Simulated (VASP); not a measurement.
# CsLa4 (Im-3m) in VASP: further runs, part 2 of 3

VASP 6.6.1.

## 3. Single point, PBE

This run uses another cell than the first one, of 42.33 Å³/atom.

INCAR reads:

```
PREC = Accurate
ENCUT = 520
EDIFF = 1E-7
ISMEAR = 0
SIGMA = 0.1
LREAL = False
LASPH = True
NELM = 100
ALGO = Normal
ISIF = 2
LWAVE = False
LCHARG = False
GGA = PE
NBANDS = 34
```

KPOINTS reads:

```
regular mesh
0
Gamma
  4 4 4
```

POSCAR reads:

```
CsLa4
1.0
   -3.7543152367      3.7543152367      3.7543152367
    3.7543152367     -3.7543152367      3.7543152367
    3.7543152367      3.7543152367     -3.7543152367
Cs La
1 4
Direct
    0.0000000000      0.0000000000      0.0000000000
    0.5000000000      0.5000000000      0.5000000000
    0.0000000000      0.0000000000      0.5000000000
    0.0000000000      0.5000000000      0.0000000000
    0.5000000000      0.0000000000      0.0000000000
```

Potentials or basis: VASP PAW PBE potentials, release 64 (Cs_sv, La).

On the command line:

```bash
cat potpaw_PBE.64/Cs_sv/POTCAR potpaw_PBE.64/La/POTCAR > POTCAR
mpirun -np 1 vasp_std > vasp.out
```

OUTCAR:

```text
PREC = Accurate
   ENCUT = 520
   EDIFF = 1E-7
   ISMEAR = 0
   LREAL = False
   LASPH = True
   NELM = 100
   ISIF = 2
   GGA = PE

 ion  position               nearest neighbor table
   1  0.000  0.000  0.000-   2 3.25   3 3.25   4 3.25   5 3.25   3 3.25   4 3.25   5 3.25   2 3.25

   2  0.500  0.500  0.500-   1 3.25   1 3.25
   3  0.000  0.000  0.500-   1 3.25   1 3.25
   4  0.000  0.500  0.000-   1 3.25   1 3.25
   5  0.500  0.000  0.000-   1 3.25   1 3.25

  LATTYP: Found a body centered cubic cell.
 ALAT       =     7.5086304734

  Lattice vectors:

 A1 = (  -3.7543152367,   3.7543152367,   3.7543152367)
 A2 = (   3.7543152367,  -3.7543152367,   3.7543152367)
 A3 = (   3.7543152367,   3.7543152367,  -3.7543152367)

Analysis of symmetry for initial positions (statically):
=====================================================================
 Subroutine PRICEL returns:
 Original cell was already a primitive cell.

 Routine SETGRP: Setting up the symmetry group for a
 body centered cubic supercell.

 Subroutine GETGRP returns: Found 48 space group operations
 (whereof 48 operations were pure point group operations)
 out of a pool of 48 trial point group operations.

The static configuration has the point symmetry O_h .

Analysis of symmetry for dynamics (positions and initial velocities):
=====================================================================
 Subroutine PRICEL returns:
 Original cell was already a primitive cell.

 Routine SETGRP: Setting up the symmetry group for a
 body centered cubic supercell.

 Subroutine GETGRP returns: Found 48 space group operations
 (whereof 48 operations were pure point group operations)
 out of a pool of 48 trial point group operations.

The dynamic configuration has the point symmetry O_h .

 Subroutine INISYM returns: Found 48 space group operations
 (whereof 48 operations are pure point group operations),
 and found     1 'primitive' translations

----------------------------------------------------------------------------------------

                                     Primitive cell

  volume of cell :     211.6665

  direct lattice vectors                    reciprocal lattice vectors
    -3.754315237  3.754315237  3.754315237     0.000000000  0.133180079  0.133180079
     3.754315237 -3.754315237  3.754315237     0.133180079  0.000000000  0.133180079
     3.754315237  3.754315237 -3.754315237     0.133180079  0.133180079  0.000000000

  length of vectors
     6.502664738  6.502664738  6.502664738     0.188345074  0.188345074  0.188345074

  position of ions in fractional coordinates (direct lattice)
     0.000000000  0.000000000  0.000000000
     0.500000000  0.500000000  0.500000000
     0.000000000  0.000000000  0.500000000
     0.000000000  0.500000000  0.000000000
     0.500000000  0.000000000  0.000000000

  ion indices of the primitive-cell ions
   primitive index   ion index
                 1           1
                 2           2
                 3           3
                 4           4
                 5           5

----------------------------------------------------------------------------------------

 KPOINTS: regular mesh

Automatic generation of k-mesh.
 Grid dimensions read from file:
 generate k-points for:    4    4    4

 Generating k-lattice:

  Cartesian coordinates                     Fractional coordinates (reciprocal lattice)
     0.000000000  0.033295020  0.033295020     0.250000000  0.000000000  0.000000000
     0.033295020  0.000000000  0.033295020     0.000000000  0.250000000  0.000000000
     0.033295020  0.033295020  0.000000000     0.000000000  0.000000000  0.250000000

  Length of vectors
     0.047086269  0.047086269  0.047086269

  Shift w.r.t. Gamma in fractional coordinates (k-lattice)
     0.000000000  0.000000000  0.000000000

 Subroutine IBZKPT returns following result:
 ===========================================

 Found      8 irreducible k-points:

 Following reciprocal coordinates:
            Coordinates               Weight
  0.000000  0.000000  0.000000      1.000000
  0.250000  0.000000  0.000000     12.000000
  0.500000  0.000000  0.000000      6.000000
  0.250000  0.250000  0.000000     24.000000
  0.250000  0.250000  0.250000      2.000000
 -0.250000  0.250000  0.250000      6.000000
  0.500000  0.500000  0.250000     12.000000
  0.500000  0.500000  0.500000      1.000000
   k-points           NKPTS =      8   k-points in BZ     NKDIM =      8   number of bands    NBANDS=     34
   number of dos      NEDOS =    301   number of ions     NIONS =      5
   total plane-waves  NPLWV = 110592
   dimension x,y,z NGX =    48 NGY =   48 NGZ =   48
   dimension x,y,z NGXF=    96 NGYF=   96 NGZF=   96
   ions per type =               1   4
   NGX,Y,Z   is equivalent  to a cutoff of  12.27, 12.27, 12.27 a.u.
   NGXF,Y,Z  is equivalent  to a cutoff of  24.54, 24.54, 24.54 a.u.
 SYSTEM =  unknown system
   PREC   = accura    normal or accurate (medium, high low for compatibility)
   ISTART =      0    job   : 0-new  1-cont  2-samecut
   ICHARG =      2    charge: 1-file 2-atom 10-const
   ISPIN  =      1    spin polarized calculation?
   LNONCOLLINEAR =      F non collinear calculations
   LSORBIT =      F    spin-orbit coupling
   LASPH  =      T    aspherical Exc in radial PAW
   ENCUT  =  520.0 eV  38.22 Ry    6.18 a.u.  12.09 12.09 12.09*2*pi/ulx,y,z
   NELM   =    100;   NELMIN=  2; NELMDL= -5     # of ELM steps
   EDIFF  = 0.1E-06   stopping-criterion for ELM
   LREAL  =      F    real-space projection
   EDIFFG = 0.1E-05   stopping-criterion for IOM
   NSW    =      0    number of steps for IOM
   IBRION =     -1    ionic relax: 0-MD 1-quasi-New 2-CG
   NFREE  =      0    steps in history (QN), initial steepest desc. (CG)
   ISIF   =      2    stress and relaxation
   ISYM   =      2    0-nonsym 1-usesym 2-fastsym
   POTIM  = 0.5000    time-step for ionic-motion
   TEBEG  =    0.0;   TEEND  =   0.0 temperature during run
   PSTRESS=    0.0 pullay stress
   NELECT =      53.0000    total number of electrons
   NUPDOWN=      -1.0000    fix difference up-down
   EMIN   =  10.00;   EMAX   =-10.00  energy-range for DOS
   EFERMI =   0.00;   METHOD = LEGACY
   ISMEAR =     0;   SIGMA  =   0.10  broadening in eV -4-tet -1-fermi 0-gaus
   EFERMI_NEDOS =   21; number of points for ismear=-14 and -15
   IALGO  =     38    algorithm
   IMIX   =      4    mixing-type and parameters
     AMIX     =   0.40;   BMIX     =  1.00
     AMIX_MAG =   1.60;   BMIX_MAG =  1.00
  volume/ion in A,a.u.               =      42.33       285.68
  Fermi-wavevector in a.u.,A,eV,Ry     =   1.031849  1.949911 14.486285  1.064712
  Thomas-Fermi vector in A             =   2.166017
   LORBIT       =      0    0 simple, 1 ext, 2 COOP (PROOUT), +10 PAW based schemes
   GGA     = PE    functional components
   LHFCALC =     F    Hartree Fock is set to
   AEXX    =    0.0000 exact exchange contribution
   IVDW    =     0    specifies the selected vdW correction
   LEPSILON=     F    determine dielectric tensor
   LRPA    =     F    only Hartree local field effects (RPA)
 non-spin polarized calculation
 Gauss-broadening in eV      SIGMA  =   0.10
  energy-cutoff  :      520.00
  volume of cell :      211.67
 maximum number of plane-waves:      5768
   NGX = 25   NGY = 25   NGZ = 25

 number of electron      53.0000008 magnetization

 Free energy of the ion-electron system (eV)
  ---------------------------------------------------
  ext. energy  EPLUGINS =         0.00000000
  ---------------------------------------------------
  free energy    TOTEN  =       -15.16949363 eV

  energy without entropy =      -15.09610650  energy(sigma->0) =      -15.13280006

 E-fermi :   5.9286     XC(G=0):  -8.8920

 val. band max:        5.9041159342   @ k =  -0.2500   0.2500   0.2500
 cond. band min:       5.9585551168   @ k =   0.5000   0.5000   0.2500
 fundamental gap:      0.0544391825
 Fermi energy:         5.9286136993

 k-point     1 :       0.0000    0.0000    0.0000
  band No.  band energies     occupation
      1     -27.3229      2.00000
      2     -27.1875      2.00000
      3     -27.1875      2.00000
      4     -27.1875      2.00000
      5     -17.3759      2.00000
      6     -11.6186      2.00000
[... 285 lines left out ...]
     33       6.9238      0.00000
     34       7.0846      0.00000

------------------------ aborting loop because EDIFF is reached ----------------------------------------

  FORCE on cell =-STRESS in cart. coord.  units (eV):
  Direction    XX          YY          ZZ          XY          YZ          ZX
  --------------------------------------------------------------------------------------
  -------------------------------------------------------------------------------------
  Total        0.3258797      0.3258797      0.3258797     -0.0000000     -0.0000000      0.0000000
  in kB        2.4666963      2.4666963      2.4666963     -0.0000000     -0.0000000      0.0000000
  external PRESSURE =       2.4666963 kB  Pullay stress =       0.0000000 kB

 VOLUME and BASIS-vectors are now :
 -----------------------------------------------------------------------------
  energy-cutoff  :      520.00
  volume of cell :      211.67
      direct lattice vectors                 reciprocal lattice vectors
    -3.754315237  3.754315237  3.754315237     0.000000000  0.133180079  0.133180079
     3.754315237 -3.754315237  3.754315237     0.133180079  0.000000000  0.133180079
     3.754315237  3.754315237 -3.754315237     0.133180079  0.133180079  0.000000000

 POSITION                                       TOTAL-FORCE (eV/Angst)
 -----------------------------------------------------------------------------------
      0.00000      0.00000      0.00000        -0.000000      0.000000     -0.000000
      1.87716      1.87716      1.87716         0.000000     -0.000000      0.000000
      1.87716      1.87716     -1.87716         0.000000      0.000000     -0.000000
      1.87716     -1.87716      1.87716        -0.000000      0.000000     -0.000000
     -1.87716      1.87716      1.87716        -0.000000     -0.000000      0.000000
 -----------------------------------------------------------------------------------
    total drift:                                0.000000      0.000000     -0.000000

  FREE ENERGIE OF THE ION-ELECTRON SYSTEM (eV)
  ---------------------------------------------------
  free  energy   TOTEN  =       -15.1694936281 eV

  energy  without entropy=      -15.0961064952  energy(sigma->0) =      -15.13280006
```

stdout:

```text
POSCAR found type information on POSCAR CsLa
 POSCAR found :  2 types and       5 ions
 scaLAPACK will be used
 LDA part: xc-table for (Slater+PW92), standard interpolation
 POSCAR, INCAR and KPOINTS ok, starting setup
 FFT: planning ... GRIDC
 FFT: planning ... GRID_SOFT
 FFT: planning ... GRID
 WAVECAR not read
 entering main loop
```

It took 1.8 min on 1 thread of Intel Xeon Platinum 8488C (Sapphire Rapids), shared host; peak memory 0.32 GiB.

What came out:

```
Free energy            : -15.1695 eV
Pressure               : 0.2 GPa
Band gap on the k mesh : zero (an odd number of electrons rules out a gap without spin polarisation)
```

Caveat: spin-orbit coupling is left out, which moves the levels of the heavy elements.

(Continued in part 3 of 3.)

The gap in the log of VASP goes by the Fermi energy; the results here count the filled bands.